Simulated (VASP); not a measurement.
# CrGe4Mo (P4/mmm) in VASP: relaxation of cell and atoms with PBE

Aim: the relaxation of cell and atoms of CrGe4Mo with PBE.

Everything below comes from runs of VASP 6.6.1. Logs are shortened: lines on timing, memory, paths and dates and some standing lists are left out, and cuts for length are marked.

### Step 1. The cell of the first run

Symmetry: P4/mmm, No. 123, tetragonal system. Conventional cell: a = 3.290 Å, b = 3.290 Å, c = 8.170 Å, α = 90.00°, β = 90.00°, γ = 90.00°. Within 3.5 Å of Cr (site symmetry 4/mmm) lie 10 Ge at 2.65 to 2.73 Å and 4 Cr at 3.29 Å. Within 3.6 Å of Ge (site symmetry 4mm) lie 4 Mo at 2.69 Å and 9 Ge at 2.71 to 3.29 Å and 1 Cr at 2.73 Å. Within 3.4 Å of Ge (site symmetry 4mm) lie 9 Ge at 2.55 to 3.29 Å and 4 Cr at 2.65 Å and 1 Mo at 2.81 Å. Mo (site symmetry 4/mmm) has 10 Ge at 2.69 to 2.81 Å and 4 Mo at 3.29 Å within 3.6 Å.

### Step 2. Relaxation of cell and atoms, PBE

Contents of INCAR:

```
SYSTEM = CrGe4Mo
PREC = Accurate
ENCUT = 600
EDIFF = 1E-7
ISMEAR = 0
SIGMA = 0.1
LREAL = .FALSE.
LASPH = .TRUE.
NELM = 100
ALGO = Fast
ISIF = 3
LWAVE = .FALSE.
LCHARG = .FALSE.
GGA = PE
IBRION = 2
NSW = 100
EDIFFG = -0.01
```

Contents of KPOINTS:

```
Automatic mesh
0
G
  12 12 6
  0 0 0
```

Contents of POSCAR:

```
CrGe4Mo
1.0
    3.2902351000      0.0000000000      0.0000000000
    0.0000000000      3.2902351000      0.0000000000
    0.0000000000      0.0000000000      8.1700603000
Cr Ge Mo
1 4 1
Direct
    0.0000000000      0.0000000000      0.0000000000
    0.0000000000      0.0000000000      0.6661190000
    0.5000000000      0.5000000000      0.1562800000
    0.0000000000      0.0000000000      0.3338810000
    0.5000000000      0.5000000000      0.8437200000
    0.5000000000      0.5000000000      0.5000000000
```

Potentials or basis: VASP PAW PBE potentials, release 64 (Cr_pv, Ge_d, Mo_sv).

On the command line:

```bash
$ cat potpaw_PBE.64/Cr_pv/POTCAR potpaw_PBE.64/Ge_d/POTCAR potpaw_PBE.64/Mo_sv/POTCAR > POTCAR
$ mpirun -np 1 vasp_std > vasp.out
```

OUTCAR:

```text
SYSTEM = CrGe4Mo
   PREC = Accurate
   ENCUT = 600
   EDIFF = 1E-7
   ISMEAR = 0
   LREAL = .FALSE.
   LASPH = .TRUE.
   NELM = 100
   ISIF = 3
   GGA = PE
   IBRION = 2
   NSW = 100
   EDIFFG = -0.01

 ion  position               nearest neighbor table
   1  0.000  0.000  0.000-   3 2.65   5 2.65   3 2.65   5 2.65   3 2.65   5 2.65   3 2.65   5 2.65
                             4 2.73   2 2.73
   2  0.000  0.000  0.666-   6 2.69   6 2.69   6 2.69   6 2.69   4 2.71   1 2.73   5 2.74   5 2.74
                             5 2.74   5 2.74
   3  0.500  0.500  0.156-   5 2.55   1 2.65   1 2.65   1 2.65   1 2.65   4 2.74   4 2.74   4 2.74
                             4 2.74   6 2.81
   4  0.000  0.000  0.334-   6 2.69   6 2.69   6 2.69   6 2.69   2 2.71   1 2.73   3 2.74   3 2.74
                             3 2.74   3 2.74
   5  0.500  0.500  0.844-   3 2.55   1 2.65   1 2.65   1 2.65   1 2.65   2 2.74   2 2.74   2 2.74
                             2 2.74   6 2.81
   6  0.500  0.500  0.500-   2 2.69   4 2.69   2 2.69   4 2.69   2 2.69   4 2.69   2 2.69   4 2.69
                             3 2.81   5 2.81

  LATTYP: Found a simple tetragonal cell.
 ALAT       =     3.2902351000
 C/A-ratio  =     2.4831235616

  Lattice vectors:

 A1 = (   3.2902351000,   0.0000000000,   0.0000000000)
 A2 = (   0.0000000000,   3.2902351000,   0.0000000000)
 A3 = (   0.0000000000,   0.0000000000,   8.1700603000)

Analysis of symmetry for initial positions (statically):
=====================================================================
 Subroutine PRICEL returns:
 Original cell was already a primitive cell.

 Routine SETGRP: Setting up the symmetry group for a
 simple tetragonal supercell.

 Subroutine GETGRP returns: Found 16 space group operations
 (whereof 16 operations were pure point group operations)
 out of a pool of 16 trial point group operations.

The static configuration has the point symmetry D_4h.

Analysis of symmetry for dynamics (positions and initial velocities):
=====================================================================
 Subroutine PRICEL returns:
 Original cell was already a primitive cell.

 Routine SETGRP: Setting up the symmetry group for a
 simple tetragonal supercell.

 Subroutine GETGRP returns: Found 16 space group operations
 (whereof 16 operations were pure point group operations)
 out of a pool of 16 trial point group operations.

The dynamic configuration has the point symmetry D_4h.

 Subroutine INISYM returns: Found 16 space group operations
 (whereof 16 operations are pure point group operations),
 and found     1 'primitive' translations

----------------------------------------------------------------------------------------

                                     Primitive cell

  volume of cell :      88.4462

  direct lattice vectors                    reciprocal lattice vectors
     3.290235100  0.000000000  0.000000000     0.303929649  0.000000000  0.000000000
     0.000000000  3.290235100  0.000000000     0.000000000  0.303929649  0.000000000
     0.000000000  0.000000000  8.170060300     0.000000000  0.000000000  0.122398117

  length of vectors
     3.290235100  3.290235100  8.170060300     0.303929649  0.303929649  0.122398117

  position of ions in fractional coordinates (direct lattice)
     0.000000000  0.000000000  0.000000000
     0.000000000  0.000000000  0.666119000
     0.500000000  0.500000000  0.156280000
     0.000000000  0.000000000  0.333881000
     0.500000000  0.500000000  0.843720000
     0.500000000  0.500000000  0.500000000

  ion indices of the primitive-cell ions
   primitive index   ion index
                 1           1
                 2           2
                 3           3
                 4           4
                 5           5
                 6           6

----------------------------------------------------------------------------------------

 KPOINTS: Automatic mesh

Automatic generation of k-mesh.
 Grid dimensions read from file:
 generate k-points for:   12   12    6

 Generating k-lattice:

  Cartesian coordinates                     Fractional coordinates (reciprocal lattice)
     0.025327471  0.000000000  0.000000000     0.083333333  0.000000000  0.000000000
     0.000000000  0.025327471  0.000000000     0.000000000  0.083333333  0.000000000
     0.000000000  0.000000000  0.020399686     0.000000000  0.000000000  0.166666667

  Length of vectors
     0.025327471  0.025327471  0.020399686

  Shift w.r.t. Gamma in fractional coordinates (k-lattice)
     0.000000000  0.000000000  0.000000000

 Subroutine IBZKPT returns following result:
 ===========================================

 Found    112 irreducible k-points:

 Following reciprocal coordinates:
            Coordinates               Weight
  0.000000  0.000000  0.000000      1.000000
  0.083333  0.000000  0.000000      4.000000
  0.166667  0.000000  0.000000      4.000000
  0.250000  0.000000  0.000000      4.000000
  0.333333  0.000000  0.000000      4.000000
  0.416667  0.000000  0.000000      4.000000
[... 16 lines left out ...]
  0.333333  0.333333  0.000000      4.000000
  0.416667  0.333333  0.000000      8.000000
 [... further k-points ...]
   k-points           NKPTS =    112   k-points in BZ     NKDIM =    112   number of bands    NBANDS=     49
   number of dos      NEDOS =    301   number of ions     NIONS =      6
   total plane-waves  NPLWV =  54880
   dimension x,y,z NGX =    28 NGY =   28 NGZ =   70
   dimension x,y,z NGXF=    56 NGYF=   56 NGZF=  140
   ions per type =               1   4   1
   NGX,Y,Z   is equivalent  to a cutoff of  14.15, 14.15, 14.24 a.u.
   NGXF,Y,Z  is equivalent  to a cutoff of  28.30, 28.30, 28.49 a.u.
 SYSTEM =  CrGe4Mo
   PREC   = accura    normal or accurate (medium, high low for compatibility)
   ISTART =      0    job   : 0-new  1-cont  2-samecut
   ICHARG =      2    charge: 1-file 2-atom 10-const
   ISPIN  =      1    spin polarized calculation?
   LNONCOLLINEAR =      F non collinear calculations
   LSORBIT =      F    spin-orbit coupling
   LASPH  =      T    aspherical Exc in radial PAW
   ENCUT  =  600.0 eV  44.10 Ry    6.64 a.u.   6.57  6.57 16.32*2*pi/ulx,y,z
   NELM   =    100;   NELMIN=  2; NELMDL= -5     # of ELM steps
   EDIFF  = 0.1E-06   stopping-criterion for ELM
   LREAL  =      F    real-space projection
   EDIFFG = -.1E-01   stopping-criterion for IOM
   NSW    =    100    number of steps for IOM
   IBRION =      2    ionic relax: 0-MD 1-quasi-New 2-CG
   NFREE  =      1    steps in history (QN), initial steepest desc. (CG)
   ISIF   =      3    stress and relaxation
   ISYM   =      2    0-nonsym 1-usesym 2-fastsym
   POTIM  = 0.5000    time-step for ionic-motion
   TEBEG  =    0.0;   TEEND  =   0.0 temperature during run
   PSTRESS=    0.0 pullay stress
   NELECT =      82.0000    total number of electrons
   NUPDOWN=      -1.0000    fix difference up-down
   EMIN   =  10.00;   EMAX   =-10.00  energy-range for DOS
   EFERMI =   0.00;   METHOD = LEGACY
   ISMEAR =     0;   SIGMA  =   0.10  broadening in eV -4-tet -1-fermi 0-gaus
   EFERMI_NEDOS =   21; number of points for ismear=-14 and -15
   IALGO  =     68    algorithm
   IMIX   =      4    mixing-type and parameters
     AMIX     =   0.40;   BMIX     =  1.00
     AMIX_MAG =   1.60;   BMIX_MAG =  1.00
  volume/ion in A,a.u.               =      14.74        99.48
  Fermi-wavevector in a.u.,A,eV,Ry     =   1.596319  3.016606 34.670842  2.548235
  Thomas-Fermi vector in A             =   2.694100
   LORBIT       =      0    0 simple, 1 ext, 2 COOP (PROOUT), +10 PAW based schemes
   GGA     = PE    functional components
   LHFCALC =     F    Hartree Fock is set to
   AEXX    =    0.0000 exact exchange contribution
   IVDW    =     0    specifies the selected vdW correction
   LEPSILON=     F    determine dielectric tensor
   LRPA    =     F    only Hartree local field effects (RPA)
 conjugate gradient relaxation of ions
 non-spin polarized calculation
 RMM-DIIS sequential band-by-band and
 Gauss-broadening in eV      SIGMA  =   0.10
  energy-cutoff  :      600.00
  volume of cell :       88.45
 maximum number of plane-waves:      2984
 NGX is ok and might be reduce to    28
   NGX = 13   NGY = 13   NGZ = 33

--------------------------------------- Ionic step        1  -------------------------------------------

 number of electron      81.9999974 magnetization

 Free energy of the ion-electron system (eV)
  ---------------------------------------------------
  ext. energy  EPLUGINS =         0.00000000
  ---------------------------------------------------
  free energy    TOTEN  =       -38.70057217 eV

  energy without entropy =      -38.69532786  energy(sigma->0) =      -38.69795002

------------------------ aborting loop because EDIFF is reached ----------------------------------------

  FORCE on cell =-STRESS in cart. coord.  units (eV):
  Direction    XX          YY          ZZ          XY          YZ          ZX
  --------------------------------------------------------------------------------------
  -------------------------------------------------------------------------------------
  Total        0.0998959      0.0998959      0.1141008      0.0000000     -0.0000000      0.0000000
  in kB        1.8095859      1.8095859      2.0669035      0.0000000     -0.0000000      0.0000000
  external PRESSURE =       1.8953585 kB  Pullay stress =       0.0000000 kB
[... 65 lines left out ...]
  energy  without entropy=      -38.6952505771  energy(sigma->0) =      -38.69791085

--------------------------------------- Ionic step        3  -------------------------------------------

 number of electron      81.9999972 magnetization

 Free energy of the ion-electron system (eV)
  ---------------------------------------------------
  ext. energy  EPLUGINS =         0.00000000
  ---------------------------------------------------
  free energy    TOTEN  =       -38.70064463 eV

  energy without entropy =      -38.69536176  energy(sigma->0) =      -38.69800319

 E-fermi :   9.8604     XC(G=0): -12.7254

 val. band max:        9.8413686509   @ k =   0.1667   0.0833   0.0000
 cond. band min:       9.8646568871   @ k =   0.0833   0.0000   0.0000
 fundamental gap:      0.0232882361
 Fermi energy:         9.8603902119

 k-point     1 :       0.0000    0.0000    0.0000
  band No.  band energies     occupation
      1     -50.9611      2.00000
      2     -33.1048      2.00000
      3     -33.1048      2.00000
      4     -32.9961      2.00000
      5     -25.1085      2.00000
      6     -25.0230      2.00000
[... 1237 lines left out ...]
     48      13.1032      0.00000
     49      13.2903      0.00000

 [... further k-points ...]

------------------------ aborting loop because EDIFF is reached ----------------------------------------

  FORCE on cell =-STRESS in cart. coord.  units (eV):
  Direction    XX          YY          ZZ          XY          YZ          ZX
  --------------------------------------------------------------------------------------
  -------------------------------------------------------------------------------------
  Total        0.0016084      0.0016084      0.0003458      0.0000000      0.0000000      0.0000000
  in kB        0.0290997      0.0290997      0.0062564      0.0000000      0.0000000      0.0000000
  external PRESSURE =       0.0214853 kB  Pullay stress =       0.0000000 kB
[... 21 lines left out ...]
  FREE ENERGIE OF THE ION-ELECTRON SYSTEM (eV)
  ---------------------------------------------------
  free  energy   TOTEN  =       -38.7006446265 eV

  energy  without entropy=      -38.6953617599  energy(sigma->0) =      -38.69800319

 reached required accuracy - stopping structural energy minimisation
```

Wall time 50 min (1 thread of Oxide Virtual Turin-like, shared host); peak memory 0.58 GiB.

What came out:

```
Free energy                           : -38.7006 eV
Relaxed volume                        : 14.76 Å³/atom
Relaxed cell                          : a = 3.292 Å, b = 3.292 Å, c = 8.174 Å, α = 90.00°, β = 90.00°, γ = 90.00°
Space group after relaxing (to 0.1 Å) : P4/mmm (No. 123)
Energy gained by relaxing             : 0.0 meV/atom
Ionic steps                           : 3
Pressure after relaxing               : 0.0 GPa
Largest force after relaxing          : 0.007 eV/Å
Band gap on the k mesh                : zero (bands 41 and 42 overlap by 0.75 eV)
```

Forces on the atoms (eV/Å):
```
Cr   0.000  0.000  0.000
Ge   0.000  0.000  0.005
Ge   0.000  0.000 -0.007
Ge   0.000  0.000 -0.005
Ge   0.000  0.000  0.007
Mo   0.000  0.000  0.000
```

Final structure:
```xyz
6
Lattice="3.2915 0.0000 0.0000 0.0000 3.2915 0.0000 0.0000 0.0000 8.1738" Properties=species:S:1:pos:R:3 pbc="T T T"
Cr    0.0000    0.0000    0.0000
Ge    0.0000    0.0000    5.4451
Ge    1.6458    1.6458    1.2772
Ge    3.2915    0.0000    2.7287
Ge    1.6458    1.6458    6.8966
Mo    1.6458    1.6458    4.0869
```

Caveat: the run has no spin polarisation. Spin polarisation is off, so any magnetic state and its effect on volume and gap are missing.

The gap in the log of VASP goes by the Fermi energy; the results here count the filled bands.